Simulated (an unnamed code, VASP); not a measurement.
# CdRuC4N4: VASP beside the unnamed code

```xyz
10
Lattice="6.2109 0.0000 0.0000 0.0000 6.2109 0.0000 0.0000 0.0000 6.2109" Properties=species:S:1:pos:R:3 pbc="T T T"
Cd    0.0000    0.0000    0.0000
Ru    3.1054    3.1054    3.1054
C     1.2804    1.2804    1.2804
C     1.2804    4.9304    4.9304
C     4.9304    1.2804    4.9304
C     4.9304    4.9304    1.2804
N     1.9572    1.9572    1.9572
N     1.9572    4.2537    4.2537
N     4.2537    1.9572    4.2537
N     4.2537    4.2537    1.9572
```

Alike in both runs: functional PBE; k mesh 4 × 4 × 4; occupations gaussian, width 0.1 eV; collinear spin.

The unnamed code relaxed the structure, and its values are those at the end. VASP's run is a single point on that final structure, the one shown.

|  | VASP | unnamed code |
| --- | --- | --- |
| version | VASP 6.6.1 | unnamed code |
| potentials or method | VASP PAW PBE potentials, release 64 (Cd, Ru_pv, C, N) | scalar-relativistic, plane waves, PAW |
| plane-wave cutoff (eV) | 520 | 420 |
| valence electrons in the cell | 62 | 72 |

|  | VASP | unnamed code | unnamed code less VASP |
| --- | --- | --- | --- |
| gap on the k mesh at the Fermi level (eV) | none | none | - |
| pressure (GPa) | 0.7 | 0.3 | -0.36 |
| rms of the force components (eV/Å) | 0.204 | 0.028 | -0.1763 |
| net moment per atom (μB) | 0.20 | 0.20 | 0.000 |
| size of the moment on the site where the two differ most (μB) | 1.34 | 0.98 | -0.355 |

Site moments also hang on the region over which each program counts them. A gap of «none» marks a metal or a gap that the smearing closes. One of these differences is far larger than is usual between the two programs; its cause wasn't traced. VASP's potentials hold 62 valence electrons a cell and the unnamed code's 72, so a difference there can come from the potentials and not from the codes.

Noted on VASP's run: the standard files for N, O and F lose accuracy on very short bonds.

How long it took:

|  | VASP | unnamed code |
| --- | --- | --- |
| wall time | not given | 125 s |
| run on | 1 core | 1 thread |
| processor | Intel Xeon 8259CL | Intel Xeon Platinum 8375C (Ice Lake) |
| launch command | `mpirun -np 1 vasp_std > vasp.out` | `dft run input.yaml --threads 1 --pin off --max-ram 2560MiB --backend cpu --events-out ev --progress --plain --runs-dir out` |

Each time is that of a single run on a host shared with other jobs, which can slow it. The unnamed code's time covers its whole relaxation, of 7 steps. The unnamed code was a development build.
